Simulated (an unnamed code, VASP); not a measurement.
## SnO: VASP beside the unnamed code

The input INCAR:

```
  PREC = Accurate
  ENCUT = 600
  EDIFF = 1E-6
  ISMEAR = 0
  SIGMA = 0.05
  LREAL = F
  LASPH = T
  NELM = 120
  ALGO = Normal
  ISIF = 2
  LWAVE = F
  LCHARG = F
  GGA = PS
  IVDW = 12
  NBANDS = 28
  GGA_COMPAT = F
```

Contents of KPOINTS:

```
Automatic mesh
0
Gamma
  8 6 6
```

File POSCAR:

```
SnO
1.0
    3.3550050000      0.0000000000      0.0000000000
    0.0000000000      5.6741040000      0.0000000000
    0.0000000000      0.0000000000      4.2219700000
Sn O
2 2
Direct
    0.0000000000      0.2319090000      0.5131440000
    0.5000000000      0.7680910000      0.0131440000
   -0.0632285300      0.8538640031      0.5947432474
    0.5000000000      0.1087500000      0.2368570000
```

Input for the unnamed code:

```yaml
crystal:
  lattice:
    - [3.355005, 0.0, 0.0]
    - [0.0, 5.674104, 0.0]
    - [0.0, 0.0, 4.22197]
  atoms:
    - { symbol: Sn, position: [0.0, 0.231909, 0.513144] }
    - { symbol: Sn, position: [0.5, 0.768091, 0.013144] }
    - { symbol: O, position: [-0.06322853, 0.8538640031, 0.5947432474] }
    - { symbol: O, position: [0.5, 0.10875, 0.236857] }
basis:
  ecutwfc: 420
kpoints:
  mp_grid: { grid: [8, 6, 6] }
hamiltonian:
  xc: pbesol
  dispersion: d3bj
scf:
  occupations: { method: gaussian, width: 0.05 }
output:
  forces: true
  stress: true
  eigenvalues: true
```

Alike in both runs: task single point; functional PBEsol; dispersion D3(BJ); k mesh 8 × 6 × 6; occupations gaussian, width 0.05 eV; no spin polarisation.

```csv
,VASP,unnamed code
version,VASP 6.6.1,unnamed code
potentials or method,"VASP PAW PBE potentials, release 64 (Sn_d, O)","scalar-relativistic, plane waves, PAW"
plane-wave cutoff (eV),600,420
valence electrons in the cell,40,40
```

```tsv
	VASP	unnamed code	unnamed code less VASP
gap on the k mesh at the Fermi level (eV)	1.06	1.07	+0.007
least direct gap on the mesh (eV)	1.30	1.30	+0.005
pressure (GPa)	-7.7	-7.8	-0.11
traceless stress, the component that is largest in VASP (GPa)	-3.77	-3.72	+0.050
rms of the force components (eV/Å)	0.880	0.894	+0.0135
```

VASP's potentials were made for PBE, not for PBEsol. Atom by atom the forces differ by 0.028 eV/Å (rms over components).

Cost of the runs:

|  | VASP | unnamed code |
| --- | --- | --- |
| wall time | not given | 39 s |
| run on | 1 core | 1 thread |
| processor | virtual AMD Turin | Intel Xeon at 2.5 GHz (Skylake/Cascade Lake) |
| launch command | `mpirun -np 1 vasp_std > vasp.out` | `dft run input.yaml --threads 1 --pin off --max-ram 2560MiB --backend cpu --events-out ev --progress --plain --runs-dir out` |

Each run was timed once on a host shared with other jobs, which can slow it. A run may also have computed things that aren't shown. The unnamed code was a development build. These times show the scale of the cost.
